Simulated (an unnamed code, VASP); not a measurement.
This is a calculation of Ba for VASP 6.6.1.

Contents of INCAR:

```
SYSTEM = Ba
ALGO     = Normal         ! electronic algorithm
EDIFF    = 1E-6           ! SCF threshold, eV
ENCUT    = 520            ! plane-wave cutoff, eV
GGA      = RP             ! functional
ISIF     = 2              ! what is computed and relaxed
ISMEAR   = -1             ! smearing method
IVDW     = 12             ! dispersion correction
LASPH    = .True.         ! aspherical terms in the spheres
LCHARG   = .True.         ! write CHGCAR
LNONCOLLINEAR= .True.         ! non-collinear magnetism
LORBIT   = 11             ! projections on sites
LREAL    = .False.        ! projectors in reciprocal space
LVHAR    = .True.       
LWAVE    = .False.        ! write WAVECAR
MAGMOM   = 0.354 0.354 0  ! initial moments
NBANDS   = 21             ! bands
NELM     = 150            ! most SCF steps
PREC     = Accurate       ! precision mode
SIGMA    = 0.1            ! smearing width, eV
```

Contents of KPOINTS:

```
k-points
0
Gamma
  6 6 6
  0 0 0
```

The input POSCAR:

```
Ba
1.0
   -2.5556595394      2.5556595394      2.5556595394
    2.5556595394     -2.5556595394      2.5556595394
    2.5556595394      2.5556595394     -2.5556595394
Ba
1
Direct
    0.0000000000      0.0000000000      0.0000000000
```

Potentials or basis: VASP PAW PBE potentials, release 64 (Ba_sv).

Run with:

```bash
$ cat potpaw_PBE.64/Ba_sv/POTCAR > POTCAR
$ mpirun -np 1 vasp_ncl > vasp.out
```

Task: Translate it to the unnamed code. Potentials there: all-electron LAPW, scalar-relativistic.

Result: As run (the cutoff follows the program's own potentials):

File input.yaml:

```yaml
crystal:
  lattice:
    - [-2.5556595394, 2.5556595394, 2.5556595394]
    - [2.5556595394, -2.5556595394, 2.5556595394]
    - [2.5556595394, 2.5556595394, -2.5556595394]
  atoms:
    - { symbol: Ba, position: [0.0, 0.0, 0.0], spin: 0.501, spin_axis: [0.707107, 0.707107, 0.0] }
kpoints:
  mp_grid: { grid: [6, 6, 6] }
scf:
  occupations: { method: fermi_dirac, width: 0.1 }
hamiltonian:
  xc: rpbe
  dispersion: d3bj
  pseudopotentials: { kind: all_electron, lapw: { basis_error: 0.002 } }
magnetization:
  noncollinear: true
output:
  forces: true
  stress: true
  eigenvalues: true
```

Potentials or basis: all-electron LAPW, scalar-relativistic.

Launch:

```sh
$ dft run input.yaml --threads 1 --pin off --max-ram 2560MiB --backend cpu --events-out ev --progress --plain --runs-dir out
```

Both were run:

|  | VASP | unnamed code | unnamed code less VASP |
| --- | --- | --- | --- |
| gap on the k mesh at the Fermi level (eV) | none | none | - |
| pressure (GPa) | -5.2 | -5.3 | -0.04 |
| net moment per atom (μB) | 0.00 | 0.00 | 0.000 |

VASP's potentials were made for PBE, not for RPBE. A gap of «none» marks a metal or a gap that the smearing closes. The unnamed code ran all-electron here, and VASP with PAW potentials.

Spin-orbit coupling is off throughout.

Time and hardware:

- unnamed code: 8.1 s of wall time on 1 thread of an Intel Xeon Platinum 8488C (Sapphire Rapids), started by `dft run input.yaml --threads 1 --pin off --max-ram 2560MiB --backend cpu --events-out ev --progress --plain --runs-dir out`.

Each time is that of a single run on a host shared with other jobs, which can slow it. A time includes anything else that the run computed. The unnamed code was a development build.
